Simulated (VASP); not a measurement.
# Ta2AlF3 (R-3m) in VASP: notebook

The runs below take Ta2AlF3 through single point, relaxation of cell and atoms, with PBE.

Program: VASP 6.6.1. These are calculated values, not measurements. Logs are shortened: lines on timing, memory, paths and dates and some standing lists are left out, and cuts for length are marked.

## 1. The cell of the first run

The structure is trigonal, space group R-3m (No. 166). The conventional cell has a = 5.092 Å, b = 5.092 Å, c = 10.755 Å, α = 90.00°, β = 90.00°, γ = 120.00°. Ta (site symmetry 3m) has 9 F at 2.50 to 2.99 Å and 3 Al at 2.95 Å and 4 Ta at 2.98 to 3.12 Å within 3.3 Å. Al (site symmetry -3m) has 6 F at 2.32 Å and 6 Ta at 2.95 Å within 3.1 Å. F (site symmetry 2/m) has 2 Al at 2.32 Å and 6 Ta at 2.50 to 2.99 Å and 4 F at 2.55 Å within 3.1 Å.

The cell was generated, and may not be a known phase.

## 2. Single point, PBE

Contents of INCAR:

```
ALGO = Normal
EDIFF = 1E-6
ENCUT = 520
GGA = PE
ISIF = 2
ISMEAR = 0
LASPH = T
LCHARG = T
LELF = T
LREAL = F
LVHAR = T
LWAVE = F
NBANDS = 32
NELM = 60
PREC = Accurate
SIGMA = 0.1
```

Contents of KPOINTS:

```
k-points
0
Gamma
  6 6 6
```

Contents of POSCAR:

```
Ta2AlF3
1.0
    2.5460856543      1.4699832363      3.5850660501
   -2.5460856543      1.4699832363      3.5850660501
    0.0000000000     -2.9399664774      3.5850660481
Ta Al F
2 1 3
Direct
    0.8550610447      0.8550610447      0.8550610447
    0.1449389553      0.1449389553      0.1449389553
    0.5000000000      0.5000000000      0.5000000000
    0.5000000000      0.5000000000      0.0000000000
    0.0000000000      0.5000000000      0.5000000000
    0.5000000000      0.0000000000      0.5000000000
```

Potentials or basis: VASP PAW PBE potentials, release 64 (Ta_pv, Al, F).

Launch:

```console
cat potpaw_PBE.64/Ta_pv/POTCAR potpaw_PBE.64/Al/POTCAR potpaw_PBE.64/F/POTCAR > POTCAR
mpirun -np 1 vasp_std > vasp.out
```

OUTCAR:

```text
EDIFF = 1E-6
   ENCUT = 520
   GGA = PE
   ISIF = 2
   ISMEAR = 0
   LASPH = T
   LREAL = F
   NELM = 60
   PREC = Accurate

 ion  position               nearest neighbor table
   1  0.855  0.855  0.855-   5 2.50   6 2.50   4 2.50   3 2.95   3 2.95   3 2.95   2 2.98   2 2.98
                             2 2.98   2 3.12
   2  0.145  0.145  0.145-   5 2.50   6 2.50   4 2.50   3 2.95   3 2.95   3 2.95   1 2.98   1 2.98
                             1 2.98   1 3.12
   3  0.500  0.500  0.500-   4 2.32   4 2.32   6 2.32   5 2.32   6 2.32   5 2.32   1 2.95   2 2.95
                             1 2.95   2 2.95   1 2.95   2 2.95
   4  0.500  0.500  0.000-   3 2.32   3 2.32   1 2.50   2 2.50
   5  0.000  0.500  0.500-   3 2.32   3 2.32   1 2.50   2 2.50
   6  0.500  0.000  0.500-   3 2.32   3 2.32   1 2.50   2 2.50

  LATTYP: Found a trigonal (rhomboedric) cell.
 ALAT       =     4.6363888381
 COS(alpha) =     0.3968625267

  Lattice vectors:

 A1 = (   2.5460856543,   1.4699832363,   3.5850660501)
 A2 = (  -2.5460856543,   1.4699832363,   3.5850660501)
 A3 = (   0.0000000000,  -2.9399664774,   3.5850660481)

Analysis of symmetry for initial positions (statically):
=====================================================================
 Subroutine PRICEL returns:
 Original cell was already a primitive cell.

 Routine SETGRP: Setting up the symmetry group for a
 trigonal (rhombohedral) supercell.

 Subroutine GETGRP returns: Found 12 space group operations
 (whereof 12 operations were pure point group operations)
 out of a pool of 12 trial point group operations.

The static configuration has the point symmetry D_3d.

Analysis of symmetry for dynamics (positions and initial velocities):
=====================================================================
 Subroutine PRICEL returns:
 Original cell was already a primitive cell.

 Routine SETGRP: Setting up the symmetry group for a
 trigonal (rhombohedral) supercell.

 Subroutine GETGRP returns: Found 12 space group operations
 (whereof 12 operations were pure point group operations)
 out of a pool of 12 trial point group operations.

The dynamic configuration has the point symmetry D_3d.

 Subroutine INISYM returns: Found 12 space group operations
 (whereof 12 operations are pure point group operations),
 and found     1 'primitive' translations

----------------------------------------------------------------------------------------

                                     Primitive cell

  volume of cell :      80.5070

  direct lattice vectors                    reciprocal lattice vectors
     2.546085654  1.469983236  3.585066050     0.196379882  0.113379978  0.092978296
    -2.546085654  1.469983236  3.585066050    -0.196379882  0.113379978  0.092978296
     0.000000000 -2.939966477  3.585066048     0.000000000 -0.226759955  0.092978296

  length of vectors
     4.636388838  4.636388838  4.636388838     0.245081703  0.245081703  0.245081703

  position of ions in fractional coordinates (direct lattice)
     0.855061045  0.855061045  0.855061045
     0.144938955  0.144938955  0.144938955
     0.500000000  0.500000000  0.500000000
     0.500000000  0.500000000  0.000000000
     0.000000000  0.500000000  0.500000000
     0.500000000  0.000000000  0.500000000

  ion indices of the primitive-cell ions
   primitive index   ion index
                 1           1
                 2           2
                 3           3
                 4           4
                 5           5
                 6           6

----------------------------------------------------------------------------------------

 KPOINTS: k-points

Automatic generation of k-mesh.
 Grid dimensions read from file:
 generate k-points for:    6    6    6

 Generating k-lattice:

  Cartesian coordinates                     Fractional coordinates (reciprocal lattice)
     0.032729980  0.018896663  0.015496383     0.166666667 -0.000000000  0.000000000
    -0.032729980  0.018896663  0.015496383    -0.000000000  0.166666667  0.000000000
     0.000000000 -0.037793326  0.015496383     0.000000000  0.000000000  0.166666667

  Length of vectors
     0.040846950  0.040846950  0.040846950

  Shift w.r.t. Gamma in fractional coordinates (k-lattice)
     0.000000000  0.000000000  0.000000000

 Subroutine IBZKPT returns following result:
 ===========================================

 Found     32 irreducible k-points:

 Following reciprocal coordinates:
            Coordinates               Weight
  0.000000  0.000000  0.000000      1.000000
  0.166667  0.000000  0.000000      6.000000
  0.333333  0.000000 -0.000000      6.000000
  0.500000  0.000000  0.000000      3.000000
  0.166667  0.166667 -0.000000      6.000000
  0.333333  0.166667  0.000000     12.000000
[... 16 lines left out ...]
  0.500000  0.500000  0.166667      6.000000
 -0.333333  0.500000  0.166667     12.000000
 [... further k-points ...]
   k-points           NKPTS =     32   k-points in BZ     NKDIM =     32   number of bands    NBANDS=     32
   number of dos      NEDOS =    301   number of ions     NIONS =      6
   total plane-waves  NPLWV =  46656
   dimension x,y,z NGX =    36 NGY =   36 NGZ =   36
   dimension x,y,z NGXF=    72 NGYF=   72 NGZF=   72
   ions per type =               2   1   3
   NGX,Y,Z   is equivalent  to a cutoff of  12.91, 12.91, 12.91 a.u.
   NGXF,Y,Z  is equivalent  to a cutoff of  25.82, 25.82, 25.82 a.u.
 SYSTEM =  unknown system
   PREC   = accura    normal or accurate (medium, high low for compatibility)
   ISTART =      0    job   : 0-new  1-cont  2-samecut
   ICHARG =      2    charge: 1-file 2-atom 10-const
   ISPIN  =      1    spin polarized calculation?
   LNONCOLLINEAR =      F non collinear calculations
   LSORBIT =      F    spin-orbit coupling
   LASPH  =      T    aspherical Exc in radial PAW
   ENCUT  =  520.0 eV  38.22 Ry    6.18 a.u.   8.62  8.62  8.62*2*pi/ulx,y,z
   NELM   =     60;   NELMIN=  2; NELMDL= -5     # of ELM steps
   EDIFF  = 0.1E-05   stopping-criterion for ELM
   LREAL  =      F    real-space projection
   EDIFFG = 0.1E-04   stopping-criterion for IOM
   NSW    =      0    number of steps for IOM
   IBRION =     -1    ionic relax: 0-MD 1-quasi-New 2-CG
   NFREE  =      0    steps in history (QN), initial steepest desc. (CG)
   ISIF   =      2    stress and relaxation
   ISYM   =      2    0-nonsym 1-usesym 2-fastsym
   POTIM  = 0.5000    time-step for ionic-motion
   TEBEG  =    0.0;   TEEND  =   0.0 temperature during run
   PSTRESS=    0.0 pullay stress
   NELECT =      46.0000    total number of electrons
   NUPDOWN=      -1.0000    fix difference up-down
   EMIN   =  10.00;   EMAX   =-10.00  energy-range for DOS
   EFERMI =   0.00;   METHOD = LEGACY
   ISMEAR =     0;   SIGMA  =   0.10  broadening in eV -4-tet -1-fermi 0-gaus
   EFERMI_NEDOS =   21; number of points for ismear=-14 and -15
   IALGO  =     38    algorithm
   IMIX   =      4    mixing-type and parameters
     AMIX     =   0.40;   BMIX     =  1.00
     AMIX_MAG =   1.60;   BMIX_MAG =  1.00
  volume/ion in A,a.u.               =      13.42        90.55
  Fermi-wavevector in a.u.,A,eV,Ry     =   1.358468  2.567133 25.108683  1.845436
  Thomas-Fermi vector in A             =   2.485299
   LORBIT       =      0    0 simple, 1 ext, 2 COOP (PROOUT), +10 PAW based schemes
   GGA     = PE    functional components
   LHFCALC =     F    Hartree Fock is set to
   AEXX    =    0.0000 exact exchange contribution
   IVDW    =     0    specifies the selected vdW correction
   LEPSILON=     F    determine dielectric tensor
   LRPA    =     F    only Hartree local field effects (RPA)
 non-spin polarized calculation
 Gauss-broadening in eV      SIGMA  =   0.10
  energy-cutoff  :      520.00
  volume of cell :       80.51
 maximum number of plane-waves:      2222
 NGX is ok and might be reduce to    36

 number of electron      45.9999995 magnetization

 Free energy of the ion-electron system (eV)
  ---------------------------------------------------
  ext. energy  EPLUGINS =         0.00000000
  ---------------------------------------------------
  free energy    TOTEN  =       -36.55258157 eV

  energy without entropy =      -36.53759542  energy(sigma->0) =      -36.54508850

 E-fermi :   5.6826     XC(G=0): -11.3943

 val. band max:        5.6792090674   @ k =   0.5000   0.5000   0.3333
 cond. band min:       5.7005774605   @ k =   0.5000   0.5000   0.3333
 fundamental gap:      0.0213683931
 Fermi energy:         5.6826493925

 k-point     1 :       0.0000    0.0000    0.0000
  band No.  band energies     occupation
      1     -29.5842      2.00000
      2     -29.4823      2.00000
      3     -29.4784      2.00000
      4     -29.4784      2.00000
      5     -29.1505      2.00000
      6     -29.1505      2.00000
[... 24 lines left out ...]
     31      11.1365      0.00000
     32      11.1365      0.00000

 k-point     2 :       0.1667    0.0000    0.0000
  band No.  band energies     occupation
      1     -29.5910      2.00000
      2     -29.4966      2.00000
      3     -29.4856      2.00000
      4     -29.4472      2.00000
      5     -29.1645      2.00000
      6     -29.1425      2.00000
[... 24 lines left out ...]
     31      10.3214      0.00000
     32      10.3805      0.00000
[... 733 lines left out ...]
     31       9.6426      0.00000
     32      10.3839      0.00000

 k-point    24 :      -0.3333    0.5000    0.1667
  band No.  band energies     occupation
      1     -29.6396      2.00000
      2     -29.5298      2.00000
      3     -29.4572      2.00000
      4     -29.3822      2.00000
      5     -29.2343      2.00000
      6     -29.1017      2.00000
[... 24 lines left out ...]
     31       9.8394      0.00000
     32      11.0859      0.00000

 [... further k-points ...]

------------------------ aborting loop because EDIFF is reached ----------------------------------------

  FORCE on cell =-STRESS in cart. coord.  units (eV):
  Direction    XX          YY          ZZ          XY          YZ          ZX
  --------------------------------------------------------------------------------------
  -------------------------------------------------------------------------------------
  Total       -0.1678981     -0.1678981     -0.2597084      0.0000000      0.0000000      0.0000000
  in kB       -3.3413535     -3.3413535     -5.1684793      0.0000000      0.0000000      0.0000000
  external PRESSURE =      -3.9503954 kB  Pullay stress =       0.0000000 kB

 VOLUME and BASIS-vectors are now :
 -----------------------------------------------------------------------------
  energy-cutoff  :      520.00
  volume of cell :       80.51
      direct lattice vectors                 reciprocal lattice vectors
     2.546085654  1.469983236  3.585066050     0.196379882  0.113379978  0.092978296
    -2.546085654  1.469983236  3.585066050    -0.196379882  0.113379978  0.092978296
     0.000000000 -2.939966477  3.585066048     0.000000000 -0.226759955  0.092978296

 POSITION                                       TOTAL-FORCE (eV/Angst)
 -----------------------------------------------------------------------------------
      0.00000     -0.00000      9.19635         0.000000      0.000000     -0.003766
      0.00000     -0.00000      1.55885         0.000000     -0.000000      0.003766
      0.00000     -0.00000      5.37760         0.000000     -0.000000      0.000000
      0.00000      1.46998      3.58507        -0.000000      0.000000      0.000000
     -1.27304     -0.73499      3.58507         0.000000     -0.000000      0.000000
      1.27304     -0.73499      3.58507         0.000000      0.000000      0.000000
 -----------------------------------------------------------------------------------
    total drift:                               -0.000000     -0.000000      0.000000

  FREE ENERGIE OF THE ION-ELECTRON SYSTEM (eV)
  ---------------------------------------------------
  free  energy   TOTEN  =       -36.5525815748 eV

  energy  without entropy=      -36.5375954234  energy(sigma->0) =      -36.54508850
```

It took 68 s on 1 thread of Intel Xeon Platinum 8259CL at 2.50GHz (Skylake/Cascade Lake), shared host; peak memory 0.24 GiB.

What came out:

| Property | Result |
| --- | --- |
| Free energy | -36.5526 eV |
| Pressure | -0.4 GPa |
| Largest force | 0.004 eV/Å |
| Band gap on the k mesh | zero (bands 23 and 24 overlap by 0.30 eV) |

Forces in eV/Å, atoms in the order of the input:
```
Ta   0.000  0.000 -0.004
Ta   0.000  0.000  0.004
Al   0.000  0.000  0.000
F    0.000  0.000  0.000
F    0.000  0.000  0.000
F    0.000  0.000  0.000
```

Caveat: spin-orbit coupling is left out, which moves the levels of the heavy elements.

(Continued in part 2 of 3.)

The gap in the log of VASP goes by the Fermi energy; the results here count the filled bands.